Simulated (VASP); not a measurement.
# TiO (P-6m2) in VASP: single point with r2SCAN

Aim: the single point of TiO with r2SCAN.

Program: VASP 6.6.1. These are calculated values, not measurements. Logs are shortened: lines on timing, memory, paths and dates and some standing lists are left out, and cuts for length are marked.

**1. The cell of the first run**

It takes space group P-6m2 (No. 187, hexagonal). The conventional cell has a = 2.789 Å, b = 2.789 Å, c = 2.794 Å, α = 90.00°, β = 90.00°, γ = 120.00°. Within 2.8 Å of Ti (site symmetry -6m2) lie 6 O at 2.13 Å and 8 Ti at 2.79 Å. O (site symmetry -6m2) has 6 Ti at 2.13 Å and 8 O at 2.79 Å within 2.8 Å.

**2. Single point, r2SCAN**

File POSCAR:

```
TiO
1.0
    2.7888530866      0.0000000000      0.0000000000
   -1.3944265433      2.4152176204      0.0000000000
    0.0000000000      0.0000000000      2.7938672528
Ti O
1 1
Direct
    0.6666666667      0.3333333333      0.0000000000
    0.0000000000      0.0000000000      0.5000000000
```

File INCAR.step1:

```
SYSTEM = TiO
  PREC = Accurate
  ENCUT = 660
  ISMEAR = 0
  SIGMA = 0.1
  LREAL = .FALSE.
  LASPH = .TRUE.
  NELM = 120
  NBANDS = 16
  GGA = PE
  ALGO = Normal
  EDIFF = 1E-5
  LWAVE = .TRUE.
  LCHARG = .FALSE.
  GGA_COMPAT = .FALSE.
```

File INCAR.step2:

```
SYSTEM = TiO
  PREC = Accurate
  ENCUT = 660
  EDIFF = 1E-6
  ISMEAR = 0
  SIGMA = 0.1
  LREAL = .FALSE.
  LASPH = .TRUE.
  NELM = 120
  ALGO = Normal
  ISIF = 2
  LWAVE = .FALSE.
  LCHARG = .TRUE.
  METAGGA = R2SCAN
  LMIXTAU = .TRUE.
  LELF = .TRUE.
  LVHAR = .TRUE.
  NBANDS = 16
  ISTART = 1
  GGA_COMPAT = .FALSE.
```

File KPOINTS:

```
regular mesh
0
G
  18 18 14
  0 0 0
```

Potentials or basis: VASP PAW PBE potentials, release 64 (Ti_sv, O).

Launch:

```
> cat potpaw_PBE.64/Ti_sv/POTCAR potpaw_PBE.64/O/POTCAR > POTCAR
> cp INCAR.step1 INCAR
> mpirun -np 1 vasp_std > vasp.out
> cp INCAR.step2 INCAR
> mpirun -np 1 vasp_std > vasp.out
```

OUTCAR:

```text
SYSTEM = TiO
   PREC = Accurate
   ENCUT = 660
   EDIFF = 1E-6
   ISMEAR = 0
   LREAL = .FALSE.
   LASPH = .TRUE.
   NELM = 120
   ISIF = 2
   METAGGA = R2SCAN
   ISTART = 1

 ion  position               nearest neighbor table
   1  0.667  0.333  0.000-   2 2.13   2 2.13   2 2.13   2 2.13   2 2.13   2 2.13
   2  0.000  0.000  0.500-   1 2.13   1 2.13   1 2.13   1 2.13   1 2.13   1 2.13

  LATTYP: Found a hexagonal cell.
 ALAT       =     2.7888530866
 C/A-ratio  =     1.0017979313

  Lattice vectors:

 A1 = (   2.7888530866,   0.0000000000,   0.0000000000)
 A2 = (  -1.3944265433,   2.4152176204,   0.0000000000)
 A3 = (   0.0000000000,   0.0000000000,   2.7938672528)

Analysis of symmetry for initial positions (statically):
=====================================================================
 Subroutine PRICEL returns:
 Original cell was already a primitive cell.

 Routine SETGRP: Setting up the symmetry group for a
 hexagonal supercell.

 Subroutine GETGRP returns: Found 12 space group operations
 (whereof 12 operations were pure point group operations)
 out of a pool of 24 trial point group operations.

The static configuration has the point symmetry D_3h.

Analysis of symmetry for dynamics (positions and initial velocities):
=====================================================================
 Subroutine PRICEL returns:
 Original cell was already a primitive cell.

 Routine SETGRP: Setting up the symmetry group for a
 hexagonal supercell.

 Subroutine GETGRP returns: Found 12 space group operations
 (whereof 12 operations were pure point group operations)
 out of a pool of 24 trial point group operations.

The dynamic configuration has the point symmetry D_3h.

 Subroutine INISYM returns: Found 12 space group operations
 (whereof 12 operations are pure point group operations),
 and found     1 'primitive' translations

----------------------------------------------------------------------------------------

                                     Primitive cell

  volume of cell :      18.8186

  direct lattice vectors                    reciprocal lattice vectors
     2.788853087  0.000000000  0.000000000     0.358570340  0.207020682  0.000000000
    -1.394426543  2.415217620  0.000000000     0.000000000  0.414041365  0.000000000
     0.000000000  0.000000000  2.793867253     0.000000000  0.000000000  0.357926812

  length of vectors
     2.788853087  2.788853087  2.793867253     0.414041365  0.414041365  0.357926812

[... 79 lines left out ...]
   NELM   =    120;   NELMIN=  2; NELMDL=  0     # of ELM steps
   EDIFF  = 0.1E-05   stopping-criterion for ELM
   LREAL  =      F    real-space projection
   EDIFFG = 0.1E-04   stopping-criterion for IOM
   NSW    =      0    number of steps for IOM
   IBRION =     -1    ionic relax: 0-MD 1-quasi-New 2-CG
   NFREE  =      0    steps in history (QN), initial steepest desc. (CG)
   ISIF   =      2    stress and relaxation
   ISYM   =      2    0-nonsym 1-usesym 2-fastsym
   POTIM  = 0.5000    time-step for ionic-motion
   TEBEG  =    0.0;   TEEND  =   0.0 temperature during run
   PSTRESS=    0.0 pullay stress
   NELECT =      18.0000    total number of electrons
   NUPDOWN=      -1.0000    fix difference up-down
   EMIN   =  10.00;   EMAX   =-10.00  energy-range for DOS
   EFERMI =   0.00;   METHOD = LEGACY
   ISMEAR =     0;   SIGMA  =   0.10  broadening in eV -4-tet -1-fermi 0-gaus
   EFERMI_NEDOS =   21; number of points for ismear=-14 and -15
   IALGO  =     38    algorithm
   IMIX   =      4    mixing-type and parameters
     AMIX     =   0.40;   BMIX     =  1.00
     AMIX_MAG =   1.60;   BMIX_MAG =  1.00
  volume/ion in A,a.u.               =       9.41        63.50
  Fermi-wavevector in a.u.,A,eV,Ry     =   1.613008  3.048143 35.399554  2.601794
  Thomas-Fermi vector in A             =   2.708146
   LORBIT       =      0    0 simple, 1 ext, 2 COOP (PROOUT), +10 PAW based schemes
   METAGGA = R2SCAN    functional components
   LHFCALC =     F    Hartree Fock is set to
   AEXX    =    0.0000 exact exchange contribution
   IVDW    =     0    specifies the selected vdW correction
   LEPSILON=     F    determine dielectric tensor
   LRPA    =     F    only Hartree local field effects (RPA)
 non-spin polarized calculation
 Gauss-broadening in eV      SIGMA  =   0.10
  energy-cutoff  :      660.00
  volume of cell :       18.82
 maximum number of plane-waves:       744
 NGX is ok and might be reduce to    24

 number of electron      17.9999999 magnetization

 Free energy of the ion-electron system (eV)
  ---------------------------------------------------
  ext. energy  EPLUGINS =         0.00000000
  ---------------------------------------------------
  free energy    TOTEN  =       -24.37309619 eV

  energy without entropy =      -24.37289277  energy(sigma->0) =      -24.37299448

 E-fermi :  11.8830     XC(G=0): -13.8411

 val. band max:       11.6535669153   @ k =   0.0556  -0.0000   0.5000
 cond. band min:      11.8858401023   @ k =   0.0000   0.0000   0.5000
 fundamental gap:      0.2322731870
 Fermi energy:        11.8830255475

 k-point     1 :       0.0000    0.0000    0.0000
  band No.  band energies     occupation
      1     -48.3072      2.00000
      2     -23.4113      2.00000
      3     -23.0630      2.00000
      4     -23.0630      2.00000
      5     -11.5935      2.00000
      6       5.6886      2.00000
[... 433 lines left out ...]
      3     -23.3249      2.00000
      4     -23.2788      2.00000
      5     -10.2555      2.00000
      6       2.5225      2.00000
[... 8 lines left out ...]
     15      24.7788      0.00000
     16      27.6631      0.00000

 [... further k-points ...]

------------------------ aborting loop because EDIFF is reached ----------------------------------------

  FORCE on cell =-STRESS in cart. coord.  units (eV):
  Direction    XX          YY          ZZ          XY          YZ          ZX
  --------------------------------------------------------------------------------------
  -------------------------------------------------------------------------------------
  Total        0.6965303      0.6965303      1.0303458      0.0000000      0.0000000     -0.0000000
  in kB       59.3011219     59.3011219     87.7214767      0.0000000      0.0000000     -0.0000000
  external PRESSURE =      68.7745735 kB  Pullay stress =       0.0000000 kB

 VOLUME and BASIS-vectors are now :
 -----------------------------------------------------------------------------
  energy-cutoff  :      660.00
  volume of cell :       18.82
      direct lattice vectors                 reciprocal lattice vectors
     2.788853087  0.000000000  0.000000000     0.358570340  0.207020682  0.000000000
    -1.394426543  2.415217620  0.000000000     0.000000000  0.414041365  0.000000000
     0.000000000  0.000000000  2.793867253     0.000000000  0.000000000  0.357926812

 POSITION                                       TOTAL-FORCE (eV/Angst)
 -----------------------------------------------------------------------------------
      1.39443      0.80507      0.00000        -0.000000      0.000000      0.000000
      0.00000      0.00000      1.39693         0.000000      0.000000      0.000000
 -----------------------------------------------------------------------------------
    total drift:                               -0.000000      0.000000      0.000000

  FREE ENERGIE OF THE ION-ELECTRON SYSTEM (eV)
  ---------------------------------------------------
  free  energy   TOTEN  =       -24.3730961938 eV

  energy  without entropy=      -24.3728927680  energy(sigma->0) =      -24.37299448
```

Run time: 4.8 min. Hardware: 1 thread of Intel Xeon 8481C, shared host; peak memory 0.25 GiB.

Results:

| Property | Result |
| --- | --- |
| Free energy | -24.3731 eV |
| Pressure | 6.9 GPa |
| Band gap on the k mesh | zero (bands 9 and 10 overlap by 0.03 eV) |

Stress tensor (GPa, compression positive):
```
5.93 0.00 0.00
0.00 5.93 0.00
0.00 0.00 8.77
```

Levels at points of the mesh, in eV from the Fermi level:
| k point | band 6 | band 7 | band 8 | band 9 | band 10 | band 11 | band 12 | band 13 |
| --- | --- | --- | --- | --- | --- | --- | --- | --- |
| (0.00, 0.00, 0.00) | -6.19 | -6.19 | -5.93 | -3.22 | 1.75 | 1.75 | 2.06 | 2.41 |
| (0.50, 0.00, 0.00) | -9.59 | -7.05 | -5.92 | -2.68 | 1.89 | 2.05 | 3.10 | 3.11 |
| (0.00, 0.00, 0.50) | -9.91 | -5.82 | -5.82 | 0.00 | 0.00 | 0.67 | 2.18 | 2.18 |
| (0.50, 0.00, 0.50) | -8.59 | -8.47 | -7.18 | -0.94 | 2.09 | 3.07 | 3.08 | 3.92 |

Caveat: the cell stands under pressure; the PAW data sets were made with another functional, which shifts forces and pressure a little; semilocal functionals often make such compounds metallic where correlation or magnetic order opens a gap, which also shifts bond lengths.

The gap in the log of VASP goes by the Fermi energy; the results here count the filled bands.